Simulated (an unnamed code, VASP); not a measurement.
# LuSc4O: VASP beside the unnamed code

```
CELL_PARAMETERS angstrom
2.63214 -6.16864 0.00000
2.63214 6.16864 0.00000
0.00000 0.00000 5.34716
ATOMIC_POSITIONS crystal
Lu 0.00000 0.00000 0.50000
Sc 0.34860 0.65140 0.00000
Sc 0.65140 0.34860 0.00000
Sc 0.00000 0.50000 0.50000
Sc 0.50000 0.00000 0.50000
O 0.50000 0.50000 0.00000
```

Change from the starting cell: species swapped into the LaAlCu4 type (Cmmm, No. 65).

Alike in both runs: functional PBE; k mesh 8 × 8 × 8; occupations gaussian, width 0.1 eV; no spin polarisation.

The unnamed code relaxed the structure, and its values are those at the end. VASP's run is a single point on that final structure, the one shown.

|  | VASP | unnamed code |
| --- | --- | --- |
| version | VASP 6.6.1 | unnamed code |
| potentials or method | VASP PAW PBE potentials, release 64 (Lu, Sc_sv, O) | scalar-relativistic, plane waves, PAW |
| plane-wave cutoff (eV) | 520 | 420 |
| valence electrons in the cell | 75 | 75 |

```csv
,VASP,unnamed code,unnamed code less VASP
gap on the k mesh at the Fermi level (eV),none,none,-
pressure (GPa),0.2,0.0,-0.20
rms of the force components (eV/Å),0.049,0.000,-0.0489
```

A gap of «none» marks a metal or a gap that the smearing closes. With one functional, cell and mesh, what is left measures potentials, basis and numerics.

Spin-orbit coupling is off throughout.

Cost of the runs:

- unnamed code: 228 s of wall time on 1 thread of an Intel Xeon at 2.7 GHz, started by `dft run input.yaml --threads 1 --pin off --max-ram 2560MiB --backend cpu --events-out ev --progress --plain --runs-dir out`.

Each time is that of a single run on a host shared with other jobs, which can slow it. The unnamed code's time covers its whole relaxation, of 4 steps. The unnamed code was a development build.
